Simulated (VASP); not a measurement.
# NbH2 (Fm-3m) in VASP: single point with LDA

Aim: the single point of NbH2 with LDA.

Everything below comes from runs of VASP 6.6.1. Logs are shortened: lines on timing, memory, paths and dates and some standing lists are left out, and cuts for length are marked.

### 1 The cell of the first run

The structure is cubic, space group Fm-3m (No. 225). Conventional cell: a = 4.563 Å, b = 4.563 Å, c = 4.563 Å, α = 90.00°, β = 90.00°, γ = 90.00°. Within 2.6 Å of Nb (site symmetry m-3m) lie 8 H at 1.98 Å. Within 2.6 Å of H (site symmetry -43m) lie 4 Nb at 1.98 Å and 6 H at 2.28 Å.

### 2 Single point, LDA

File INCAR:

```
SYSTEM = NbH2
PREC = Accurate
ENCUT = 500
EDIFF = 1E-6
ISMEAR = 0
SIGMA = 0.1
LREAL = .FALSE.
LASPH = .TRUE.
NELM = 120
ALGO = Normal
ISIF = 2
LWAVE = .FALSE.
LCHARG = .TRUE.
GGA = CA
LELF = .TRUE.
LVHAR = .TRUE.
NBANDS = 14
GGA_COMPAT = .FALSE.
```

File KPOINTS:

```
regular mesh
0
G
  8 8 8
  0 0 0
```

File POSCAR:

```
NbH2
1.0
    0.0000000000      2.2815000000      2.2815000000
    2.2815000000      0.0000000000      2.2815000000
    2.2815000000      2.2815000000      0.0000000000
Nb H
1 2
Direct
    0.0000000000      0.0000000000      0.0000000000
    0.2500000000      0.2500000000      0.2500000000
    0.7500000000      0.7500000000      0.7500000000
```

Potentials or basis: VASP PAW LDA potentials, release 64 (Nb_sv, H).

Command:

```
$ cat potpaw_LDA.64/Nb_sv/POTCAR potpaw_LDA.64/H/POTCAR > POTCAR
$ mpirun -np 1 vasp_std > vasp.out
```

OUTCAR:

```text
SYSTEM = NbH2
   PREC = Accurate
   ENCUT = 500
   EDIFF = 1E-6
   ISMEAR = 0
   LREAL = .FALSE.
   LASPH = .TRUE.
   NELM = 120
   ISIF = 2
   GGA = CA

 ion  position               nearest neighbor table
   1  0.000  0.000  0.000-
   2  0.250  0.250  0.250-
   3  0.750  0.750  0.750-

  LATTYP: Found a face centered cubic cell.
 ALAT       =     4.5630000000

  Lattice vectors:

 A1 = (   0.0000000000,   2.2815000000,   2.2815000000)
 A2 = (   2.2815000000,   0.0000000000,   2.2815000000)
 A3 = (   2.2815000000,   2.2815000000,   0.0000000000)

Analysis of symmetry for initial positions (statically):
=====================================================================
 Subroutine PRICEL returns:
 Original cell was already a primitive cell.

 Routine SETGRP: Setting up the symmetry group for a
 face centered cubic supercell.

 Subroutine GETGRP returns: Found 48 space group operations
 (whereof 48 operations were pure point group operations)
 out of a pool of 48 trial point group operations.

The static configuration has the point symmetry O_h .

Analysis of symmetry for dynamics (positions and initial velocities):
=====================================================================
 Subroutine PRICEL returns:
 Original cell was already a primitive cell.

 Routine SETGRP: Setting up the symmetry group for a
 face centered cubic supercell.

 Subroutine GETGRP returns: Found 48 space group operations
 (whereof 48 operations were pure point group operations)
 out of a pool of 48 trial point group operations.

The dynamic configuration has the point symmetry O_h .

 Subroutine INISYM returns: Found 48 space group operations
 (whereof 48 operations are pure point group operations),
 and found     1 'primitive' translations

----------------------------------------------------------------------------------------

                                     Primitive cell

  volume of cell :      23.7515

  direct lattice vectors                    reciprocal lattice vectors
     0.000000000  2.281500000  2.281500000    -0.219154065  0.219154065  0.219154065
     2.281500000  0.000000000  2.281500000     0.219154065 -0.219154065  0.219154065
     2.281500000  2.281500000  0.000000000     0.219154065  0.219154065 -0.219154065

  length of vectors
     3.226528243  3.226528243  3.226528243     0.379585976  0.379585976  0.379585976

  position of ions in fractional coordinates (direct lattice)
     0.000000000  0.000000000  0.000000000
     0.250000000  0.250000000  0.250000000
     0.750000000  0.750000000  0.750000000

  ion indices of the primitive-cell ions
   primitive index   ion index
                 1           1
                 2           2
                 3           3

----------------------------------------------------------------------------------------

 KPOINTS: regular mesh

Automatic generation of k-mesh.
 Grid dimensions read from file:
 generate k-points for:    8    8    8

 Generating k-lattice:

  Cartesian coordinates                     Fractional coordinates (reciprocal lattice)
    -0.027394258  0.027394258  0.027394258     0.125000000  0.000000000  0.000000000
     0.027394258 -0.027394258  0.027394258     0.000000000  0.125000000  0.000000000
     0.027394258  0.027394258 -0.027394258     0.000000000  0.000000000  0.125000000

  Length of vectors
     0.047448247  0.047448247  0.047448247

  Shift w.r.t. Gamma in fractional coordinates (k-lattice)
     0.000000000  0.000000000  0.000000000

 Subroutine IBZKPT returns following result:
 ===========================================

 Found     29 irreducible k-points:

 Following reciprocal coordinates:
            Coordinates               Weight
  0.000000  0.000000  0.000000      1.000000
  0.125000  0.000000  0.000000      8.000000
  0.250000  0.000000  0.000000      8.000000
  0.375000  0.000000  0.000000      8.000000
  0.500000  0.000000  0.000000      4.000000
  0.125000  0.125000  0.000000      6.000000
[... 16 lines left out ...]
  0.500000  0.250000  0.125000     48.000000
 -0.375000  0.250000  0.125000     24.000000
 [... further k-points ...]
   k-points           NKPTS =     29   k-points in BZ     NKDIM =     29   number of bands    NBANDS=     14
   number of dos      NEDOS =    301   number of ions     NIONS =      3
   total plane-waves  NPLWV =  13824
   dimension x,y,z NGX =    24 NGY =   24 NGZ =   24
   dimension x,y,z NGXF=    48 NGYF=   48 NGZF=   48
   ions per type =               1   2
   NGX,Y,Z   is equivalent  to a cutoff of  12.37, 12.37, 12.37 a.u.
   NGXF,Y,Z  is equivalent  to a cutoff of  24.73, 24.73, 24.73 a.u.
 SYSTEM =  NbH2
   PREC   = accura    normal or accurate (medium, high low for compatibility)
   ISTART =      0    job   : 0-new  1-cont  2-samecut
   ICHARG =      2    charge: 1-file 2-atom 10-const
   ISPIN  =      1    spin polarized calculation?
   LNONCOLLINEAR =      F non collinear calculations
   LSORBIT =      F    spin-orbit coupling
   LASPH  =      T    aspherical Exc in radial PAW
   ENCUT  =  500.0 eV  36.75 Ry    6.06 a.u.   5.88  5.88  5.88*2*pi/ulx,y,z
   NELM   =    120;   NELMIN=  2; NELMDL= -5     # of ELM steps
   EDIFF  = 0.1E-05   stopping-criterion for ELM
   LREAL  =      F    real-space projection
[... 7 lines left out ...]
   TEBEG  =    0.0;   TEEND  =   0.0 temperature during run
   PSTRESS=    0.0 pullay stress
   NELECT =      15.0000    total number of electrons
   NUPDOWN=      -1.0000    fix difference up-down
   EMIN   =  10.00;   EMAX   =-10.00  energy-range for DOS
   EFERMI =   0.00;   METHOD = LEGACY
   ISMEAR =     0;   SIGMA  =   0.10  broadening in eV -4-tet -1-fermi 0-gaus
   EFERMI_NEDOS =   21; number of points for ismear=-14 and -15
   IALGO  =     38    algorithm
   IMIX   =      4    mixing-type and parameters
     AMIX     =   0.40;   BMIX     =  1.00
     AMIX_MAG =   1.60;   BMIX_MAG =  1.00
  volume/ion in A,a.u.               =       7.92        53.43
  Fermi-wavevector in a.u.,A,eV,Ry     =   1.404564  2.654241 26.841563  1.972799
  Thomas-Fermi vector in A             =   2.527113
   LORBIT       =      0    0 simple, 1 ext, 2 COOP (PROOUT), +10 PAW based schemes
   GGA     = CA    functional components
   LHFCALC =     F    Hartree Fock is set to
   AEXX    =    0.0000 exact exchange contribution
   IVDW    =     0    specifies the selected vdW correction
   LEPSILON=     F    determine dielectric tensor
   LRPA    =     F    only Hartree local field effects (RPA)
 non-spin polarized calculation
 Gauss-broadening in eV      SIGMA  =   0.10
  energy-cutoff  :      500.00
  volume of cell :       23.75
 maximum number of plane-waves:       620
   NGX = 11   NGY = 11   NGZ = 11

 number of electron      15.0000000 magnetization

 Free energy of the ion-electron system (eV)
  ---------------------------------------------------
  ext. energy  EPLUGINS =         0.00000000
  ---------------------------------------------------
  free energy    TOTEN  =       -19.24284661 eV

  energy without entropy =      -19.23486151  energy(sigma->0) =      -19.23885406

 E-fermi :   9.8067     XC(G=0): -12.2420

 val. band max:        9.8054450219   @ k =   0.2500   0.2500   0.0000
 cond. band min:       9.8597473177   @ k =   0.3750   0.2500   0.1250
 fundamental gap:      0.0543022958
 Fermi energy:         9.8067420182

 k-point     1 :       0.0000    0.0000    0.0000
  band No.  band energies     occupation
      1     -45.3224      2.00000
      2     -21.2565      2.00000
      3     -21.2565      2.00000
      4     -21.2565      2.00000
      5      -0.8439      2.00000
      6       8.3976      2.00000
      7       8.3976      2.00000
      8       8.3976      2.00000
      9       8.7747      2.00000
     10      11.0181      0.00000
     11      11.0181      0.00000
     12      22.1990      0.00000
     13      23.1225      0.00000
     14      23.1225      0.00000

 k-point     2 :       0.1250    0.0000    0.0000
  band No.  band energies     occupation
      1     -45.3097      2.00000
      2     -21.3629      2.00000
      3     -21.2694      2.00000
      4     -21.2694      2.00000
      5      -0.4268      2.00000
      6       6.2868      2.00000
      7       8.5970      2.00000
      8       8.5970      2.00000
      9      10.8701      0.00000
     10      10.8701      0.00000
     11      11.3978      0.00000
     12      19.8844      0.00000
     13      23.9458      0.00000
     14      23.9458      0.00000

 k-point     3 :       0.2500    0.0000    0.0000
  band No.  band energies     occupation
      1     -45.2790      2.00000
      2     -21.6125      2.00000
      3     -21.3004      2.00000
      4     -21.3004      2.00000
      5       0.5757      2.00000
      6       4.8262      2.00000
      7       8.8323      2.00000
      8       8.8323      2.00000
      9      10.9652      0.00000
     10      10.9652      0.00000
     11      14.0277      0.00000
     12      18.2239      0.00000
     13      22.5089      0.00000
     14      25.9469      0.00000

 k-point     4 :       0.3750    0.0000    0.0000
  band No.  band energies     occupation
      1     -45.2481      2.00000
      2     -21.8527      2.00000
      3     -21.3313      2.00000
      4     -21.3313      2.00000
      5       1.3348      2.00000
      6       4.5913      2.00000
      7       8.6740      2.00000
      8       8.6740      2.00000
      9      11.8141      0.00000
     10      11.8141      0.00000
     11      14.9155      0.00000
     12      17.0694      0.00000
     13      21.3819      0.00000
     14      23.3323      0.00000

 k-point     5 :       0.5000    0.0000    0.0000
  band No.  band energies     occupation
      1     -45.2352      2.00000
      2     -21.9497      2.00000
      3     -21.3439      2.00000
      4     -21.3439      2.00000
      5       1.4530      2.00000
      6       4.9347      2.00000
      7       8.5503      2.00000
      8       8.5503      2.00000
      9      12.3889      0.00000
     10      12.3889      0.00000
     11      14.9608      0.00000
[... 276 lines left out ...]
 k-point    22 :       0.3750    0.2500    0.1250
  band No.  band energies     occupation
      1     -45.2560      2.00000
      2     -21.6767      2.00000
      3     -21.4242      2.00000
      4     -21.3412      2.00000
      5       1.5310      2.00000
      6       3.8829      2.00000
      7       8.2843      2.00000
      8       9.8597      0.45349
      9      10.0000      0.00628
     10      12.1025      0.00000
     11      15.9290      0.00000
     12      18.9298      0.00000
     13      20.0613      0.00000
     14      22.0530      0.00000

 k-point    23 :       0.5000    0.2500    0.1250
  band No.  band energies     occupation
      1     -45.2312      2.00000
      2     -21.8019      2.00000
      3     -21.5047      2.00000
      4     -21.3781      2.00000
      5       2.3161      2.00000
      6       3.7354      2.00000
      7       7.6239      2.00000
      8       9.7003      1.86792
      9      11.1687      0.00000
     10      13.0372      0.00000
     11      16.3257      0.00000
     12      17.9595      0.00000
     13      18.6569      0.00000
     14      21.8321      0.00000

 k-point    24 :      -0.3750    0.2500    0.1250
  band No.  band energies     occupation
      1     -45.2208      2.00000
      2     -21.8544      2.00000
      3     -21.5323      2.00000
      4     -21.3975      2.00000
      5       2.3679      2.00000
      6       4.1085      2.00000
      7       7.4162      2.00000
      8       9.5341      1.99988
      9      11.9763      0.00000
     10      13.3904      0.00000
     11      15.2208      0.00000
     12      17.9569      0.00000
     13      18.4423      0.00000
     14      21.7692      0.00000

 [... further k-points ...]
[... 5 lines left out ...]
  --------------------------------------------------------------------------------------
  -------------------------------------------------------------------------------------
  Total       -1.2229662     -1.2229662     -1.2229662      0.0000000      0.0000000      0.0000000
  in kB      -82.4961393    -82.4961393    -82.4961393      0.0000000      0.0000000      0.0000000
  external PRESSURE =     -82.4961393 kB  Pullay stress =       0.0000000 kB

 VOLUME and BASIS-vectors are now :
 -----------------------------------------------------------------------------
  energy-cutoff  :      500.00
  volume of cell :       23.75
      direct lattice vectors                 reciprocal lattice vectors
     0.000000000  2.281500000  2.281500000    -0.219154065  0.219154065  0.219154065
     2.281500000  0.000000000  2.281500000     0.219154065 -0.219154065  0.219154065
     2.281500000  2.281500000  0.000000000     0.219154065  0.219154065 -0.219154065

 POSITION                                       TOTAL-FORCE (eV/Angst)
 -----------------------------------------------------------------------------------
      0.00000      0.00000      0.00000        -0.000000     -0.000000      0.000000
      1.14075      1.14075      1.14075         0.000000     -0.000000      0.000000
      3.42225      3.42225      3.42225        -0.000000      0.000000     -0.000000
 -----------------------------------------------------------------------------------
    total drift:                               -0.000000      0.000000      0.000000

  FREE ENERGIE OF THE ION-ELECTRON SYSTEM (eV)
  ---------------------------------------------------
  free  energy   TOTEN  =       -19.2428466050 eV

  energy  without entropy=      -19.2348615084  energy(sigma->0) =      -19.23885406
```

It took 6.1 s on 1 thread of Intel Xeon (Emerald Rapids), shared host; peak memory 0.13 GiB.

Results:

| Quantity | Value |
| --- | --- |
| Free energy | -19.2428 eV |
| Pressure | -8.2 GPa |
| Band gap on the k mesh | zero (an odd number of electrons rules out a gap without spin polarisation) |

Caveat: the cell stands under tension; an odd number of electrons without spin polarisation forces a metal; a magnetic or distorted state may lie lower.

The gap in the log of VASP goes by the Fermi energy; the results here count the filled bands.